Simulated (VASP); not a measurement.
# TaAs3 (R-3m) in VASP: relaxation of cell and atoms with PBE

Aim: the relaxation of cell and atoms of TaAs3 with PBE.

Program: VASP 6.6.1. These are calculated values, not measurements. Logs are shortened: lines on timing, memory, paths and dates and some standing lists are left out, and cuts for length are marked.

### 1 The cell of the first run

It takes space group R-3m (No. 166, trigonal). Conventional cell: a = 6.142 Å, b = 6.142 Å, c = 10.012 Å, α = 90.00°, β = 90.00°, γ = 120.00°. Within 3.2 Å of Ta (site symmetry -3m) lie 6 As at 2.43 Å. Within 3.2 Å of As (site symmetry 2/m) lie 2 Ta at 2.43 Å and 4 As at 3.07 Å.

The cell was generated, and may not be a known phase.

### 2 Relaxation of cell and atoms, PBE

File INCAR:

```
  ALGO = Normal
  EDIFF = 1E-7
  EDIFFG = -0.08
  ENCUT = 500
  GGA = PE
  GGA_COMPAT = False
  IBRION = 2
  ISIF = 3
  ISMEAR = 0
  LASPH = True
  LCHARG = False
  LREAL = False
  LWAVE = False
  NELM = 120
  NELMIN = 4
  NSW = 36
  PREC = Accurate
  SIGMA = 0.2
```

File KPOINTS:

```
k-points
0
Gamma
  4 4 4
```

File POSCAR:

```
TaAs3
1.0
    3.0708844400      1.7729759600      3.3373175200
   -3.0708844400      1.7729759600      3.3373175200
    0.0000000000     -3.5459519200      3.3373175200
Ta As
1 3
Direct
    0.5000000000      0.5000000000      0.5000000000
    0.5000000000      0.5000000000      0.0000000000
    0.0000000000      0.5000000000      0.5000000000
    0.5000000000      0.0000000000      0.5000000000
```

Potentials or basis: VASP PAW PBE potentials, release 64 (Ta_pv, As).

Launch:

```console
cat potpaw_PBE.64/Ta_pv/POTCAR potpaw_PBE.64/As/POTCAR > POTCAR
mpirun -np 1 vasp_std > vasp.out
```

OUTCAR:

```text
EDIFF = 1E-7
   EDIFFG = -0.08
   ENCUT = 500
   GGA = PE
   IBRION = 2
   ISIF = 3
   ISMEAR = 0
   LASPH = True
   LREAL = False
   NELM = 120
   NELMIN = 4
   NSW = 36
   PREC = Accurate

 ion  position               nearest neighbor table
   1  0.500  0.500  0.500-   3 2.43   4 2.43   4 2.43   3 2.43   2 2.43   2 2.43
   2  0.500  0.500  0.000-   1 2.43   1 2.43
   3  0.000  0.500  0.500-   1 2.43   1 2.43
   4  0.500  0.000  0.500-   1 2.43   1 2.43

  LATTYP: Found a trigonal (rhomboedric) cell.
 ALAT       =     4.8694417779
 COS(alpha) =     0.2045761872

  Lattice vectors:

 A1 = (   3.0708844400,   1.7729759600,   3.3373175200)
 A2 = (  -3.0708844400,   1.7729759600,   3.3373175200)
 A3 = (   0.0000000000,  -3.5459519200,   3.3373175200)

Analysis of symmetry for initial positions (statically):
=====================================================================
 Subroutine PRICEL returns:
 Original cell was already a primitive cell.

 Routine SETGRP: Setting up the symmetry group for a
 trigonal (rhombohedral) supercell.

 Subroutine GETGRP returns: Found 12 space group operations
 (whereof 12 operations were pure point group operations)
 out of a pool of 12 trial point group operations.

The static configuration has the point symmetry D_3d.

Analysis of symmetry for dynamics (positions and initial velocities):
=====================================================================
 Subroutine PRICEL returns:
 Original cell was already a primitive cell.

 Routine SETGRP: Setting up the symmetry group for a
 trigonal (rhombohedral) supercell.

 Subroutine GETGRP returns: Found 12 space group operations
 (whereof 12 operations were pure point group operations)
 out of a pool of 12 trial point group operations.

The dynamic configuration has the point symmetry D_3d.

 Subroutine INISYM returns: Found 12 space group operations
 (whereof 12 operations are pure point group operations),
 and found     1 'primitive' translations

----------------------------------------------------------------------------------------

                                     Primitive cell

  volume of cell :     109.0222

  direct lattice vectors                    reciprocal lattice vectors
     3.070884440  1.772975960  3.337317520     0.162819543  0.094003907  0.099880617
    -3.070884440  1.772975960  3.337317520    -0.162819543  0.094003907  0.099880617
     0.000000000 -3.545951920  3.337317520     0.000000000 -0.188007813  0.099880617

  length of vectors
[... 77 lines left out ...]
   NSW    =     36    number of steps for IOM
   IBRION =      2    ionic relax: 0-MD 1-quasi-New 2-CG
   NFREE  =      1    steps in history (QN), initial steepest desc. (CG)
   ISIF   =      3    stress and relaxation
   ISYM   =      2    0-nonsym 1-usesym 2-fastsym
   POTIM  = 0.5000    time-step for ionic-motion
   TEBEG  =    0.0;   TEEND  =   0.0 temperature during run
   PSTRESS=    0.0 pullay stress
   NELECT =      26.0000    total number of electrons
   NUPDOWN=      -1.0000    fix difference up-down
   EMIN   =  10.00;   EMAX   =-10.00  energy-range for DOS
   EFERMI =   0.00;   METHOD = LEGACY
   ISMEAR =     0;   SIGMA  =   0.20  broadening in eV -4-tet -1-fermi 0-gaus
   EFERMI_NEDOS =   21; number of points for ismear=-14 and -15
   IALGO  =     38    algorithm
   IMIX   =      4    mixing-type and parameters
     AMIX     =   0.40;   BMIX     =  1.00
     AMIX_MAG =   1.60;   BMIX_MAG =  1.00
  volume/ion in A,a.u.               =      27.26       183.93
  Fermi-wavevector in a.u.,A,eV,Ry     =   1.015222  1.918491 14.023187  1.030675
  Thomas-Fermi vector in A             =   2.148495
   LORBIT       =      0    0 simple, 1 ext, 2 COOP (PROOUT), +10 PAW based schemes
   GGA     = PE    functional components
   LHFCALC =     F    Hartree Fock is set to
   AEXX    =    0.0000 exact exchange contribution
   IVDW    =     0    specifies the selected vdW correction
   LEPSILON=     F    determine dielectric tensor
   LRPA    =     F    only Hartree local field effects (RPA)
 conjugate gradient relaxation of ions
 non-spin polarized calculation
 Gauss-broadening in eV      SIGMA  =   0.20
  energy-cutoff  :      500.00
  volume of cell :      109.02
 maximum number of plane-waves:      2796
   NGX = 17   NGY = 17   NGZ = 17

--------------------------------------- Ionic step        1  -------------------------------------------

 number of electron      25.9999999 magnetization

 Free energy of the ion-electron system (eV)
  ---------------------------------------------------
  ext. energy  EPLUGINS =         0.00000000
  ---------------------------------------------------
  free energy    TOTEN  =       -24.37413061 eV

  energy without entropy =      -24.25969259  energy(sigma->0) =      -24.31691160

------------------------ aborting loop because EDIFF is reached ----------------------------------------

  FORCE on cell =-STRESS in cart. coord.  units (eV):
  Direction    XX          YY          ZZ          XY          YZ          ZX
  --------------------------------------------------------------------------------------
  -------------------------------------------------------------------------------------
  Total        4.7518027      4.7518027      8.8514314      0.0000000      0.0000000      0.0000000
  in kB       69.8319036     69.8319038    130.0795393      0.0000000      0.0000000      0.0000000
  external PRESSURE =      89.9144489 kB  Pullay stress =       0.0000000 kB
[... 95 lines left out ...]
  FREE ENERGIE OF THE ION-ELECTRON SYSTEM (eV)
  ---------------------------------------------------
  free  energy   TOTEN  =       -24.7111723238 eV

  energy  without entropy=      -24.5983839892  energy(sigma->0) =      -24.65477816

[... ionic steps 4 to 8 ...]

--------------------------------------- Ionic step        9  -------------------------------------------

 number of electron      25.9999995 magnetization

------------------------ aborting loop because EDIFF is reached ----------------------------------------
[... 71 lines left out ...]
--------------------------------------- Ionic step       11  -------------------------------------------

 number of electron      25.9999997 magnetization

 Free energy of the ion-electron system (eV)
  ---------------------------------------------------
  ext. energy  EPLUGINS =         0.00000000
  ---------------------------------------------------
  free energy    TOTEN  =       -24.81255421 eV

  energy without entropy =      -24.71653933  energy(sigma->0) =      -24.76454677

 E-fermi :   2.1927     XC(G=0):  -8.6384

 val. band max:        2.1411496519   @ k =  -0.2500   0.5000   0.2500
 cond. band min:       2.2188466813   @ k =   0.2500  -0.0000   0.0000
 fundamental gap:      0.0776970294
 Fermi energy:         2.1927476216

 k-point     1 :       0.0000    0.0000    0.0000
  band No.  band energies     occupation
      1     -32.7618      2.00000
      2     -32.6445      2.00000
      3     -32.6445      2.00000
      4     -10.4764      2.00000
      5      -7.4415      2.00000
      6      -7.4415      2.00000
[... 280 lines left out ...]
  FREE ENERGIE OF THE ION-ELECTRON SYSTEM (eV)
  ---------------------------------------------------
  free  energy   TOTEN  =       -24.8125542114 eV

  energy  without entropy=      -24.7165393277  energy(sigma->0) =      -24.76454677

 reached required accuracy - stopping structural energy minimisation
```

CONTCAR:

```text
TaAs3
   1.00000000000000
     2.9824483084606181    1.7219173354683055    3.7454143207653439
    -2.9824483084606181    1.7219173354683055    3.7454143207653439
    -0.0000000000000000   -3.4438346709366110    3.7454143207653439
  Ta              As
     1     3
Direct
     0.5000000000000000    0.5000000000000000    0.5000000000000000
     0.5000000000000000    0.5000000000000000    0.0000000000000000
     1.0000000000000000    0.5000000000000000    0.5000000000000000
     0.5000000000000000    0.0000000000000000    0.5000000000000000

  0.00000000E+00  0.00000000E+00  0.00000000E+00
  0.00000000E+00  0.00000000E+00  0.00000000E+00
  0.00000000E+00  0.00000000E+00  0.00000000E+00
  0.00000000E+00  0.00000000E+00  0.00000000E+00
```

Run time: 4.7 min. Hardware: 1 thread of Intel Xeon (Emerald Rapids), shared host; peak memory 0.22 GiB.

What came out:

```
Free energy                           : -24.8126 eV
Relaxed volume                        : 28.85 Å³/atom
Relaxed cell                          : a = 5.088 Å, b = 5.088 Å, c = 5.088 Å, α = 71.77°, β = 71.77°, γ = 71.77°
Space group after relaxing (to 0.1 Å) : R-3m (No. 166)
Energy gained by relaxing             : 109.6 meV/atom
Ionic steps                           : 11
Pressure after relaxing               : 0.0 GPa
Band gap on the k mesh                : zero (bands 13 and 14 overlap by 2.91 eV)
```

The path:
```
step  energy change (eV)  largest force (eV/Å)  pressure (GPa)  volume (Å³)
   1              0.0000                0.0000            8.99       109.02
   2             -0.0094                0.0000           -6.64       134.89
   3             -0.3370                0.0000           -0.49       121.13
   4             -0.3372                0.0000           -0.34       120.88
   5             -0.3616                0.0000           -0.42       120.28
   6             -0.4200                0.0000           -0.69       118.30
   7             -0.3677                0.0000           -0.78       113.62
   8             -0.4335                0.0000           -0.79       117.24
   9             -0.4350                0.0000           -0.81       116.83
  10             -0.4172                0.0000            2.17       111.94
  11             -0.4384                0.0000           -0.01       115.41
```

Final structure:
```cif
data_structure
_symmetry_space_group_name_H-M 'P 1'
_symmetry_Int_Tables_number 1
_cell_length_a 5.0880
_cell_length_b 5.0880
_cell_length_c 5.0880
_cell_angle_alpha 71.771
_cell_angle_beta 71.771
_cell_angle_gamma 71.771
_cell_volume 115.41
loop_
_atom_site_label
_atom_site_type_symbol
_atom_site_fract_x
_atom_site_fract_y
_atom_site_fract_z
_atom_site_occupancy
Ta1 Ta 0.50000 0.50000 0.50000 1
As1 As 0.50000 0.50000 0.00000 1
As2 As 0.00000 0.50000 0.50000 1
As3 As 0.50000 0.00000 0.50000 1
```

Caveat: spin-orbit coupling is left out, which moves the levels of the heavy elements.

The gap in the log of VASP goes by the Fermi energy; the results here count the filled bands.